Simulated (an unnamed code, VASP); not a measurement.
## ZnSe in VASP and in the unnamed code

```
CELL_PARAMETERS angstrom
3.91981 0.00000 0.00000
0.00000 3.91981 0.00000
0.00000 0.00000 5.17334
ATOMIC_POSITIONS crystal
Zn 0.00000 0.00000 0.00000
Zn 0.50000 0.50000 0.00000
Se 0.00000 0.50000 0.26083
Se 0.50000 0.00000 0.73917
```

Alike in both runs: task single point; functional LDA; k mesh 8 × 8 × 6; occupations gaussian, width 0.05 eV; no spin polarisation.

|  | VASP | unnamed code |
| --- | --- | --- |
| version | VASP 6.6.1 | unnamed code |
| potentials or method | VASP PAW LDA potentials, release 64 (Zn, Se) | scalar-relativistic, plane waves, PAW |
| plane-wave cutoff (eV) | 520 | 520 |
| valence electrons in the cell | 36 | 56 |

The unnamed code gave:

```
gap on the k mesh at the Fermi level (eV)                     : 1.33
least direct gap on the mesh (eV)                             : 1.33
pressure (GPa)                                                : 9.0
traceless stress, the component that is largest in VASP (GPa) : 0.47
rms of the force components (eV/Å)                            : 0.724
```

Problem. Estimate VASP's values.

Solution. gap on the k mesh at the Fermi level (eV): 1.32; least direct gap on the mesh (eV): 1.32; pressure (GPa): 9.5; traceless stress, the component that is largest in VASP (GPa): 0.39; rms of the force components (eV/Å): 0.763.

LDA's correlation is that of Perdew and Zunger in VASP and of Perdew and Wang (1992) in the unnamed code. Atom by atom the forces differ by 0.038 eV/Å (rms over components). VASP's potentials hold 36 valence electrons a cell and the unnamed code's 56, so a difference there can come from the potentials and not from the codes.

Time and hardware:

- unnamed code: 16 s of wall time on 1 thread of an Intel Xeon Platinum 8259CL (Skylake/Cascade Lake), started by `dft run input.yaml --threads 1 --pin off --max-ram 2048MiB --backend cpu --events-out ev --progress --plain --runs-dir out`.

Each time is that of a single run on a host shared with other jobs, which can slow it. A run may also have computed things that aren't shown. The unnamed code was a development build.
